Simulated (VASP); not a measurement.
Set up this calculation in VASP 6.6.1, as the native input.

```
Task                   : single point
Functional             : PBEsol
Dispersion             : D3(BJ)
Potentials or basis    : VASP PAW PBE potentials, release 64 (P)
Cutoff                 : 500 eV
k mesh                 : 18 × 18 × 18
Occupations            : gaussian, width 0.1 eV
Spin                   : no spin polarisation
Dipole correction      : no
Further INCAR settings : ALGO = Normal; EDIFF = 1e-06; NBANDS = 8
```

The structure of P lies in POSCAR:

```
P
1.0
    2.3311082274      0.0000000000      0.0000000000
    0.0000000000      2.3311082274      0.0000000000
    0.0000000000      0.0000000000      2.3311082274
P
1
Direct
    0.0000000000      0.0000000000      0.0000000000
```

This isn't the form of P at room conditions, which is orthorhombic.

These files were run (other wordings do the same):

INCAR

```
SYSTEM = P
PREC = Accurate
ENCUT = 500
EDIFF = 1E-6
ISMEAR = 0
SIGMA = 0.1
LREAL = .FALSE.
LASPH = .TRUE.
NELM = 120
ALGO = Normal
ISIF = 2
LWAVE = .FALSE.
LCHARG = .FALSE.
GGA = PS
IVDW = 12
NBANDS = 8
GGA_COMPAT = .FALSE.
```

KPOINTS

```
Automatic mesh
0
G
  18 18 18
  0 0 0
```

Potentials or basis: VASP PAW PBE potentials, release 64 (P).

Launch:

```bash
$ cat potpaw_PBE.64/P/POTCAR > POTCAR
$ mpirun -np 1 vasp_std > vasp.out
```

Results of the run:

```json
{"Pressure": "12.6 GPa", "Band gap on the k mesh": "zero (an odd number of electrons rules out a gap without spin polarisation)", "Dispersion energy per atom": "-0.449 eV"}
```

Caveat: the cell stands under pressure; the PAW data sets were made with another functional, which shifts forces and pressure a little; an odd number of electrons without spin polarisation forces a metal; a magnetic or distorted state may lie lower.

It took 13 s on 1 thread of Intel(R) Xeon(R) Processor (Emerald Rapids) (shared host), peak memory 0.13 GiB.
